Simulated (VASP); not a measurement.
# VO2 (Pnnm) in VASP: relaxation of shape and atoms at fixed volume with PBE+U

Aim: the relaxation of shape and atoms at fixed volume of VO2 with PBE+U.

Program: VASP 6.6.1. These are calculated values, not measurements. Logs are shortened: lines on timing, memory, paths and dates and some standing lists are left out, and cuts for length are marked.

## (1) The cell of the first run

The typed cell holds 6 atoms: a = 4.450 Å, b = 4.452 Å, c = 3.007 Å, α = 90.00°, β = 90.00°, γ = 90.00°.

## (2) Relaxation of shape and atoms at fixed volume, PBE+U, collinear spin (9.93 Å³/atom)

Input file INCAR:

```
ALGO = Normal
EDIFF = 1E-7
EDIFFG = -0.01
ENCUT = 600
GGA = PE
GGA_COMPAT = F
IBRION = 2
ISIF = 4
ISMEAR = 0
ISPIN = 2
KPAR = 4
LASPH = T
LCHARG = F
LDAU = T
LDAUJ = 0 0
LDAUL = 2 -1
LDAUPRINT = 1
LDAUTYPE = 2
LDAUU = 3.25 0
LMAXMIX = 4
LORBIT = 11
LREAL = F
LWAVE = F
MAGMOM = 0.93 0.93 -0.06 -0.06 -0.06 -0.06
NELM = 200
NELMIN = 4
NSW = 60
PREC = Accurate
SIGMA = 0.05
```

Input file KPOINTS:

```
k-points
0
Gamma
  6 6 6
```

Input file POSCAR:

```
VO2
1.0
    4.4499438175      0.0000000000      0.0000000000
    0.0000000000      4.4516236530     -0.0000000028
    0.0000000000      0.0000000019      3.0066300204
V O
2 4
Direct
    0.0000000000      0.0000000000      0.0000000000
    0.5000000000      0.5000000000      0.5000000000
    0.2985542182      0.2991256893      0.0000000000
    0.2014457818      0.7991256893      0.5000000000
    0.7014457818      0.7008743107      0.0000000000
    0.7985542182      0.2008743107      0.5000000000
```

Potentials or basis: VASP PAW PBE potentials, release 64 (V_sv, O).

The run is started by

```
$ cat potpaw_PBE.64/V_sv/POTCAR potpaw_PBE.64/O/POTCAR > POTCAR
$ mpirun -np 4 vasp_std > vasp.out
```

OUTCAR:

```text
EDIFF = 1E-7
   EDIFFG = -0.01
   ENCUT = 600
   GGA = PE
   IBRION = 2
   ISIF = 4
   ISMEAR = 0
   ISPIN = 2
   LASPH = T
   LORBIT = 11
   LREAL = F
   NELM = 200
   NELMIN = 4
   NSW = 60
   PREC = Accurate

 ion  position               nearest neighbor table
   1  0.000  0.000  0.000-   3 1.88   5 1.88   4 1.97   6 1.97   4 1.97   6 1.97
   2  0.500  0.500  0.500-   4 1.88   6 1.88   3 1.97   5 1.97   3 1.97   5 1.97
   3  0.299  0.299  0.000-   1 1.88   2 1.97   2 1.97
   4  0.201  0.799  0.500-   2 1.88   1 1.97   1 1.97
   5  0.701  0.701  0.000-   1 1.88   2 1.97   2 1.97
   6  0.799  0.201  0.500-   2 1.88   1 1.97   1 1.97

  LATTYP: Found a simple orthorhombic cell.
 ALAT       =     3.0066300204
 B/A-ratio  =     1.4800436992
 C/A-ratio  =     1.4806024096

  Lattice vectors:

 A1 = (   0.0000000000,   0.0000000019,   3.0066300204)
 A2 = (   4.4499438175,   0.0000000000,   0.0000000000)
 A3 = (   0.0000000000,   4.4516236530,  -0.0000000028)

Analysis of symmetry for initial positions (statically):
=====================================================================
 Subroutine PRICEL returns:
 Original cell was already a primitive cell.

 Routine SETGRP: Setting up the symmetry group for a
 simple orthorhombic supercell.

 Subroutine GETGRP returns: Found  8 space group operations
 (whereof  4 operations were pure point group operations)
 out of a pool of  8 trial point group operations.

The static configuration has the point symmetry C_2h.
 The point group associated with its full space group is D_2h.

Analysis of symmetry for dynamics (positions and initial velocities):
=====================================================================
 Subroutine PRICEL returns:
 Original cell was already a primitive cell.

 Routine SETGRP: Setting up the symmetry group for a
 simple orthorhombic supercell.

 Subroutine GETGRP returns: Found  8 space group operations
 (whereof  4 operations were pure point group operations)
 out of a pool of  8 trial point group operations.

The dynamic configuration has the point symmetry C_2h.
 The point group associated with its full space group is D_2h.

Analysis of structural, dynamic, and magnetic symmetry:
=====================================================================
 Subroutine PRICEL returns:
 Original cell was already a primitive cell.

 Routine SETGRP: Setting up the symmetry group for a
 simple orthorhombic supercell.

 Subroutine GETGRP returns: Found  8 space group operations
 (whereof  4 operations were pure point group operations)
 out of a pool of  8 trial point group operations.

The overall configuration has the point symmetry C_2h.
 The point group associated with its full space group is D_2h.

 Subroutine INISYM returns: Found  8 space group operations
 (whereof  4 operations are pure point group operations),
 and found     1 'primitive' translations

----------------------------------------------------------------------------------------

[... 215 lines left out ...]
  o =  0.1125  v =  0.0000  0.0000  0.0000  0.0000  0.0000 -0.0000 -0.7078  0.0000 -0.7064  0.0000      0.0000  0.0000  0.0000  0.0000  0.0000  0.0000  0.0000  0.0000  0.0000  0.0000
  o =  0.1285  v =  0.0000  0.0000  0.0000  0.0000  0.0000  0.0016  0.0000 -0.0003 -0.0000  1.0000      0.0000  0.0000  0.0000  0.0000  0.0000  0.0000  0.0000  0.0000  0.0000  0.0000
  o =  0.1459  v =  0.0000  0.7078 -0.0000  0.7064 -0.0000  0.0000  0.0000  0.0000  0.0000  0.0000      0.0000  0.0000  0.0000  0.0000  0.0000  0.0000  0.0000  0.0000  0.0000  0.0000
  o =  0.1717  v = -0.0018 -0.0000  0.0003  0.0000 -1.0000  0.0000  0.0000  0.0000  0.0000  0.0000      0.0000  0.0000  0.0000  0.0000  0.0000  0.0000  0.0000  0.0000  0.0000  0.0000
  o =  0.2701  v =  0.0000  0.0000  0.0000  0.0000  0.0000 -0.0000  0.7064 -0.0000 -0.7078 -0.0000      0.0000  0.0000  0.0000  0.0000  0.0000  0.0000  0.0000  0.0000  0.0000  0.0000
  o =  0.2903  v = -0.0000  0.7064 -0.0000 -0.7078 -0.0000  0.0000  0.0000  0.0000  0.0000  0.0000      0.0000  0.0000  0.0000  0.0000  0.0000  0.0000  0.0000  0.0000  0.0000  0.0000
  o =  0.3134  v =  0.0000  0.0000  0.0000  0.0000  0.0000 -0.8340  0.0000  0.5518  0.0000  0.0015      0.0000  0.0000  0.0000  0.0000  0.0000  0.0000  0.0000  0.0000  0.0000  0.0000
  o =  0.3843  v = -0.8395  0.0000  0.5433  0.0000  0.0016  0.0000  0.0000  0.0000  0.0000  0.0000      0.0000  0.0000  0.0000  0.0000  0.0000  0.0000  0.0000  0.0000  0.0000  0.0000
  o =  0.9278  v = -0.5433 -0.0000 -0.8395  0.0000  0.0007  0.0000  0.0000  0.0000  0.0000  0.0000      0.0000  0.0000  0.0000  0.0000  0.0000  0.0000  0.0000  0.0000  0.0000  0.0000

atom =   2  type =  1  l = 2

 onsite density matrix

spin component  1

  0.5447 -0.0000 -0.2479 -0.0000  0.0006
 -0.0000  0.2180  0.0000  0.0722 -0.0000
 -0.2479  0.0000  0.7674  0.0000 -0.0003
 -0.0000  0.0722  0.0000  0.2183 -0.0000
  0.0006 -0.0000 -0.0003 -0.0000  0.1717

spin component  2

  0.2354  0.0000  0.1179 -0.0000  0.0002
  0.0000  0.1911 -0.0000  0.0788 -0.0000
  0.1179 -0.0000  0.1352 -0.0000  0.0002
 -0.0000  0.0788 -0.0000  0.1915 -0.0000
  0.0002 -0.0000  0.0002 -0.0000  0.1286

 occupancies and eigenvectors

  o =  0.0572  v =  0.0000  0.0000  0.0000  0.0000  0.0000 -0.5518  0.0000  0.8340  0.0000 -0.0006      0.0000  0.0000  0.0000  0.0000  0.0000  0.0000  0.0000  0.0000  0.0000  0.0000
  o =  0.1125  v =  0.0000  0.0000  0.0000  0.0000  0.0000  0.0000 -0.7078  0.0000  0.7064  0.0000      0.0000  0.0000  0.0000  0.0000  0.0000  0.0000  0.0000  0.0000  0.0000  0.0000
  o =  0.1285  v =  0.0000  0.0000  0.0000  0.0000  0.0000 -0.0016  0.0000 -0.0003  0.0000  1.0000      0.0000  0.0000  0.0000  0.0000  0.0000  0.0000  0.0000  0.0000  0.0000  0.0000
  o =  0.1459  v = -0.0000  0.7078 -0.0000 -0.7064 -0.0000  0.0000  0.0000  0.0000  0.0000  0.0000      0.0000  0.0000  0.0000  0.0000  0.0000  0.0000  0.0000  0.0000  0.0000  0.0000
  o =  0.1717  v =  0.0018 -0.0000  0.0003 -0.0000 -1.0000  0.0000  0.0000  0.0000  0.0000  0.0000      0.0000  0.0000  0.0000  0.0000  0.0000  0.0000  0.0000  0.0000  0.0000  0.0000
  o =  0.2701  v =  0.0000  0.0000  0.0000  0.0000  0.0000 -0.0000 -0.7064  0.0000 -0.7078  0.0000      0.0000  0.0000  0.0000  0.0000  0.0000  0.0000  0.0000  0.0000  0.0000  0.0000
  o =  0.2903  v = -0.0000 -0.7064  0.0000 -0.7078  0.0000  0.0000  0.0000  0.0000  0.0000  0.0000      0.0000  0.0000  0.0000  0.0000  0.0000  0.0000  0.0000  0.0000  0.0000  0.0000
  o =  0.3134  v =  0.0000  0.0000  0.0000  0.0000  0.0000 -0.8340 -0.0000 -0.5518  0.0000 -0.0015      0.0000  0.0000  0.0000  0.0000  0.0000  0.0000  0.0000  0.0000  0.0000  0.0000
  o =  0.3843  v =  0.8395  0.0000  0.5433 -0.0000  0.0016  0.0000  0.0000  0.0000  0.0000  0.0000      0.0000  0.0000  0.0000  0.0000  0.0000  0.0000  0.0000  0.0000  0.0000  0.0000
  o =  0.9278  v = -0.5433  0.0000  0.8395  0.0000 -0.0007  0.0000  0.0000  0.0000  0.0000  0.0000      0.0000  0.0000  0.0000  0.0000  0.0000  0.0000  0.0000  0.0000  0.0000  0.0000

--------------------------------------- Ionic step        2  -------------------------------------------

 number of electron      50.0000008 magnetization       1.9999997

 Free energy of the ion-electron system (eV)
  ---------------------------------------------------
  ext. energy  EPLUGINS =         0.00000000
  ---------------------------------------------------
  free energy    TOTEN  =       -46.53623102 eV

  energy without entropy =      -46.53623102  energy(sigma->0) =      -46.53623102

 E-fermi :   5.4945     XC(G=0): -11.7410

 val. band max:        5.2196038532   @ k =   0.0000   0.0000   0.0000
 cond. band min:       6.2616677077   @ k =   0.0000   0.5000   0.5000
 fundamental gap:      1.0420638544
 Fermi energy:         5.4944873745

 spin component 1

 k-point     1 :       0.0000    0.0000    0.0000
  band No.  band energies     occupation
      1     -60.2765      1.00000
      2     -60.2664      1.00000
      3     -34.2980      1.00000
      4     -34.2979      1.00000
      5     -33.9259      1.00000
      6     -33.9022      1.00000
[... 1625 lines left out ...]
     30       8.8960      0.00000
     31      10.2057      0.00000

 [... further k-points ...]

------------------------ aborting loop because EDIFF is reached ----------------------------------------

  FORCE on cell =-STRESS in cart. coord.  units (eV):
  Direction    XX          YY          ZZ          XY          YZ          ZX
  --------------------------------------------------------------------------------------
  -------------------------------------------------------------------------------------
  Total        3.1799991      3.1786746      3.2347388      0.0000000      0.0000000      0.0000000
  in kB       85.5430284     85.5073979     87.0155433      0.0000000      0.0000000      0.0000000
  external PRESSURE =      86.0219899 kB  Pullay stress =       0.0000000 kB

 VOLUME and BASIS-vectors are now :
 -----------------------------------------------------------------------------
  energy-cutoff  :      600.00
  volume of cell :       59.56
      direct lattice vectors                 reciprocal lattice vectors
     4.450076258  0.000000000  0.000000000     0.224715250  0.000000000 -0.000000000
    -0.000000000  4.451755066 -0.000000003     0.000000000  0.224630508 -0.000000000
    -0.000000000  0.000000002  3.006451788     0.000000000  0.000000000  0.332618006

 POSITION                                       TOTAL-FORCE (eV/Angst)
 -----------------------------------------------------------------------------------
      4.45008      0.00000      0.00000        -0.000000      0.000000      0.000000
      2.22504      2.22588      1.50323        -0.000000      0.000000      0.000000
      1.33064      1.33359      3.00645         0.006020      0.004080     -0.000000
      0.89440      3.55946      1.50323        -0.006020      0.004080     -0.000000
      3.11944      3.11817     -0.00000        -0.006020     -0.004080      0.000000
      3.55568      0.89229      1.50323         0.006020     -0.004080      0.000000
 -----------------------------------------------------------------------------------
    total drift:                                0.000000      0.000000     -0.000000

  FREE ENERGIE OF THE ION-ELECTRON SYSTEM (eV)
  ---------------------------------------------------
  free  energy   TOTEN  =       -46.5362310180 eV

  energy  without entropy=      -46.5362310180  energy(sigma->0) =      -46.53623102

 reached required accuracy - stopping structural energy minimisation

 total charge

# of ion       s       p       d       tot
------------------------------------------
    1        2.289   6.341   2.769  11.399
    2        2.289   6.341   2.769  11.399
    3        1.567   3.508   0.000   5.075
    4        1.567   3.508   0.000   5.075
    5        1.567   3.508   0.000   5.075
    6        1.567   3.508   0.000   5.075
--------------------------------------------------
tot         10.847  26.712   5.539  43.097

 magnetization (x)

# of ion       s       p       d       tot
------------------------------------------
    1        0.014   0.013   1.036   1.064
    2        0.014   0.013   1.036   1.064
    3       -0.002  -0.043   0.000  -0.045
    4       -0.002  -0.043   0.000  -0.045
    5       -0.002  -0.043   0.000  -0.045
    6       -0.002  -0.043   0.000  -0.045
--------------------------------------------------
tot          0.022  -0.147   2.072   1.946
```

It took 1.7 min on 4 MPI ranks of AMD EPYC 9755, shared host; peak memory 0.31 GiB.

Results:

* Free energy: -46.5362 eV
* Energy gained by relaxing: 0.1 meV/atom
* Ionic steps: 2
* Pressure after relaxing: 8.6 GPa
* Largest force after relaxing: 0.007 eV/Å
* Band gap on the k mesh: 1.04 eV (least direct gap 1.30 eV)
* Net moment: 2.00 μB per cell
* Site moments: V +1.06; O -0.04 μB
* Valence electrons inside the program's atomic spheres: V 11.40; O 5.08

Forces in eV/Å, atoms in the order of the input:
```
V    0.000  0.000  0.000
V    0.000  0.000  0.000
O    0.006  0.004  0.000
O   -0.006  0.004  0.000
O   -0.006 -0.004  0.000
O    0.006 -0.004  0.000
```

The path:
| step | energy change (eV) | largest force (eV/Å) | pressure (GPa) | volume (Å³) |
| --- | --- | --- | --- | --- |
| 1 | 0.0000 | 0.0587 | 8.61 | 59.56 |
| 2 | -0.0004 | 0.0073 | 8.60 | 59.56 |

Final structure:
```xyz
6
Lattice="4.4501 0.0000 0.0000 0.0000 4.4518 0.0000 0.0000 0.0000 3.0065" Properties=species:S:1:pos:R:3 pbc="T T T"
V     4.4501    0.0000    0.0000
V     2.2250    2.2259    1.5032
O     1.3306    1.3336    3.0065
O     0.8944    3.5595    1.5032
O     3.1194    3.1182    0.0000
O     3.5557    0.8923    1.5032
```

Eigenvalues of the final occupation matrices:
```tsv
site	spin	trace	eigenvalues
site 1 d	1	1.92	0.15 0.17 0.29 0.38 0.93
site 1 d	2	0.88	0.06 0.11 0.13 0.27 0.31
site 2 d	1	1.92	0.15 0.17 0.29 0.38 0.93
site 2 d	2	0.88	0.06 0.11 0.13 0.27 0.31
```
